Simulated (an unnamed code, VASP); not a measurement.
**Two plane-wave programs on Sn3Te2O**

```
Sn Te O
1.0
     3.37097    1.94623    3.88327
    -3.37097    1.94623    3.88327
     0.00000   -3.89246    3.88327
Sn Te O
3 2 1
Direct
  0.00000 0.50000 0.50000
  0.50000 0.00000 0.50000
  0.50000 0.50000 0.00000
  0.87245 0.87245 0.87245
  0.12755 0.12755 0.12755
  0.50000 0.50000 0.50000
```

Change from the starting cell: species swapped into the Li2ZnCu3 type (R-3m, No. 166).

Alike in both runs: functional PBE; k mesh 6 × 6 × 6; occupations gaussian, width 0.1 eV; no spin polarisation.

The unnamed code relaxed the structure, and its values are those at the end. VASP's run is a single point on that final structure, the one shown.

|  | VASP | unnamed code |
| --- | --- | --- |
| version | VASP 6.6.1 | unnamed code |
| potentials or method | VASP PAW PBE potentials, release 64 (Sn_d, Te, O) | scalar-relativistic, plane waves, PAW |
| plane-wave cutoff (eV) | 520 | 420 |
| valence electrons in the cell | 60 | 80 |

|  | VASP | unnamed code | unnamed code less VASP |
| --- | --- | --- | --- |
| gap on the k mesh at the Fermi level (eV) | none | none | - |
| pressure (GPa) | 0.0 | 0.0 | +0.04 |

A gap of «none» marks a metal or a gap that the smearing closes. The functional is the same, so the differences come from potentials, cutoffs and numerics. VASP's potentials hold 60 valence electrons a cell and the unnamed code's 80, so a difference there can come from the potentials and not from the codes.

Spin-orbit coupling is off throughout.

Run times:

|  | unnamed code | VASP |
| --- | --- | --- |
| wall time | 141 s | not given |
| run on | 1 thread | 1 core |
| processor | Intel Xeon at 2.5 GHz (Skylake/Cascade Lake) | Intel Xeon 6975P-C (Granite Rapids) |
| launch command | `dft run input.yaml --threads 1 --pin off --max-ram 2560MiB --backend cpu --events-out ev --progress --plain --runs-dir out` | `mpirun -np 1 vasp_std > vasp.out` |

Each time is that of a single run on a host shared with other jobs, which can slow it. The unnamed code's time covers its whole relaxation, of 4 steps. The unnamed code was a development build.
